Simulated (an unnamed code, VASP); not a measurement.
## ZrO2 in VASP and in the unnamed code

```
Zr O
1.0
     5.12741    0.00000   -0.01948
     0.00000    5.21227    0.00000
    -0.86414    0.00000    5.22415
Zr O
4 8
Cartesian
  1.2400 0.2255 1.0889
  3.4554 2.8316 1.5037
  3.0233 4.9868 4.1158
  0.8079 2.3806 3.7010
  1.8861 3.9494 2.4968
  2.8092 1.3433 0.0958
  2.3771 1.2628 2.7079
  1.4541 3.8690 5.1089
  0.0640 1.7539 1.7817
  4.6313 4.3600 0.8109
  4.1993 3.4584 3.4230
  -0.3681 0.8522 4.3938
```

Alike in both runs: functional PBEsol; k mesh 5 × 5 × 4; occupations fermi-dirac, width 0.02 eV; no spin polarisation.

The unnamed code relaxed the structure, and its values are those at the end. VASP's run is a single point on that final structure, the one shown.

|  | VASP | unnamed code |
| --- | --- | --- |
| version | VASP 6.6.1 | unnamed code |
| potentials or method | VASP PAW PBE potentials, release 64 (Zr_sv, O) | plane-wave PAW, scalar-relativistic |
| plane-wave cutoff (eV) | 600 | 420 |
| valence electrons in the cell | 96 | 96 |

```csv
,VASP,unnamed code,unnamed code less VASP
gap on the k mesh at the Fermi level (eV),3.64,3.65,+0.009
pressure (GPa),0.3,0.0,-0.30
rms of the force components (eV/Å),0.013,0.002,-0.0103
```

VASP's potentials were made for PBE, not for PBEsol, and the unnamed code warns of the same on its side. The functional is the same, so the differences come from potentials, cutoffs and numerics.

Cost of the runs:

- unnamed code: 34 s of wall time on 8 threads of an Arm Neoverse N1, started by `dft run input.yaml --threads 8 --pin off --max-ram 22528MiB --backend cpu --events-out ev --progress --plain --runs-dir out`.

Each time is that of a single run on a shared host, so it is rough. The unnamed code's time covers its whole relaxation, of 9 steps. The unnamed code was a development build. These times show the scale of the cost.
